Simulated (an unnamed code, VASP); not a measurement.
Two plane-wave programs on SiIrRu

```
Si Ru Ir
1.0
     3.81607    0.00000    0.00000
     0.00000    3.81607    0.00000
     0.00000    0.00000    6.09950
Si Ru Ir
2 2 2
Direct
  0.25000 0.25000 0.17500
  0.75000 0.75000 0.82500
  0.75000 0.25000 0.00000
  0.25000 0.75000 0.00000
  0.25000 0.25000 0.67900
  0.75000 0.75000 0.32100
```

Alike in both runs: task single point; functional PBE; k mesh 9 × 9 × 6; no spin polarisation; Hubbard terms Ru d U = 0.72 eV.

|  | VASP | unnamed code |
| --- | --- | --- |
| version | VASP 6.6.1 | unnamed code |
| potentials or method | VASP PAW PBE potentials, release 64 (Si, Ru_pv, Ir) | PAW plane waves |
| plane-wave cutoff (eV) | 520 | 420 |
| occupations | fermi-dirac, width 0.1 eV | fermi-dirac |
| valence electrons in the cell | 54 | 74 |

The unnamed code gave:

* pressure (GPa): 25.1
* traceless stress, the component that is largest in VASP (GPa): -13.09
* rms of the force components (eV/Å): 2.590

What did VASP give for the same quantities?

Pressure (GPa): 25.1; traceless stress, the component that is largest in VASP (GPa): -13.06; rms of the force components (eV/Å): 2.595.

The programs project onto different local orbitals, so the same U acts differently, and such runs can settle in different states. Atom by atom the forces differ by 0.009 eV/Å (rms over components). VASP's potentials hold 54 valence electrons a cell and the unnamed code's 74, so a difference there can come from the potentials and not from the codes. The unnamed code's warnings: filled band counts differ across k points.

Neither program's run includes spin-orbit coupling.
